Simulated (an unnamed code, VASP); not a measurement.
# SiO2: VASP beside the unnamed code

File INCAR:

```
SYSTEM = SiO2
PREC = Accurate
ENCUT = 600
EDIFF = 1E-7
ISMEAR = 0
SIGMA = 0.1
LREAL = .FALSE.
LASPH = .TRUE.
NELM = 120
ALGO = Normal
ISIF = 3
LWAVE = .FALSE.
LCHARG = .FALSE.
GGA = PE
IBRION = 2
NSW = 90
EDIFFG = -0.04
GGA_COMPAT = .FALSE.
NELMIN = 4
```

File KPOINTS:

```
Automatic mesh
0
G
  4 4 2
  0 0 0
```

File POSCAR:

```
SiO2
1.0
    4.3960464337     -2.5850988147      0.0000000000
    4.3960464337      2.5850988147      0.0000000000
   -2.8982775963      0.0000000000      8.3877528419
Si O
4 8
Direct
    0.6460417684      0.1026384930      0.3751757494
    0.1026384930      0.6460417684      0.8751757494
    0.2668430828      0.7315380190      0.2498907944
    0.7315380190      0.2668430828      0.7498907944
    0.4958153364      0.3865016469      0.2806898532
    0.8330485069      0.9487171716      0.8045645466
    0.2239862754      0.7398871362      0.0625105728
    0.7398871362      0.2239862754      0.5625105728
    0.4057793962      0.9670938185      0.3563679365
    0.9670938185      0.4057793962      0.8563679365
    0.9487171716      0.8330485069      0.3045645466
    0.3865016469      0.4958153364      0.7806898532
```

Input for the unnamed code:

```yaml
crystal:
  lattice:
    - [4.3960464337, -2.5850988147, 0.0]
    - [4.3960464337, 2.5850988147, 0.0]
    - [-2.8982775963, 0.0, 8.3877528419]
  atoms:
    - { symbol: Si, position: [0.6460417684, 0.102638493, 0.3751757494] }
    - { symbol: Si, position: [0.102638493, 0.6460417684, 0.8751757494] }
    - { symbol: Si, position: [0.2668430828, 0.731538019, 0.2498907944] }
    - { symbol: Si, position: [0.731538019, 0.2668430828, 0.7498907944] }
    - { symbol: O, position: [0.4958153364, 0.3865016469, 0.2806898532] }
    - { symbol: O, position: [0.8330485069, 0.9487171716, 0.8045645466] }
    - { symbol: O, position: [0.2239862754, 0.7398871362, 0.0625105728] }
    - { symbol: O, position: [0.7398871362, 0.2239862754, 0.5625105728] }
    - { symbol: O, position: [0.4057793962, 0.9670938185, 0.3563679365] }
    - { symbol: O, position: [0.9670938185, 0.4057793962, 0.8563679365] }
    - { symbol: O, position: [0.9487171716, 0.8330485069, 0.3045645466] }
    - { symbol: O, position: [0.3865016469, 0.4958153364, 0.7806898532] }
basis:
  ecutwfc: 420
kpoints:
  mp_grid: { grid: [4, 4, 2] }
hamiltonian:
  xc: pbe
scf:
  occupations: { method: gaussian, width: 0.1 }
  lower_state_search: "off"
output:
  forces: true
  stress: true
  eigenvalues: true
relax:
  adjacent_minimum: "off"
  f_tol: 0.04
  max_steps: 70
  cell: { stress_tol: 0.4 }
```

Change from the starting cell: the structure that the rattled cell fell into.

Alike in both runs: task relaxation of cell and atoms; functional PBE; k mesh 4 × 4 × 2; occupations gaussian, width 0.1 eV; no spin polarisation.

```csv
,VASP,unnamed code
version,VASP 6.6.1,unnamed code
potentials or method,"VASP PAW PBE potentials, release 64 (Si, O), cutoff 600 eV","scalar-relativistic, plane waves, PAW"
valence electrons in the cell,64,64
```

|  | VASP | unnamed code | unnamed code less VASP |
| --- | --- | --- | --- |
| gap on the k mesh at the Fermi level, each at its own relaxed structure (eV) | 5.54 | 5.56 | +0.020 |
| relaxed volume (Å³/atom) | 15.85 | 15.67 | -0.181 |
| relaxed cell length with the largest relative difference (Å) | 5.094 | 5.072 | -0.0223 |

How long it took:

- unnamed code: 49 s of wall time on 1 thread of an Arm Neoverse V2, started by `dft run input.yaml --threads 1 --pin off --max-ram 2048MiB --backend cpu --events-out ev --progress --plain --runs-dir out`.

Each time is that of a single run on a shared host, so it is rough. The unnamed code's time covers its whole relaxation, of 5 steps. The unnamed code was a development build. These times show the scale of the cost.
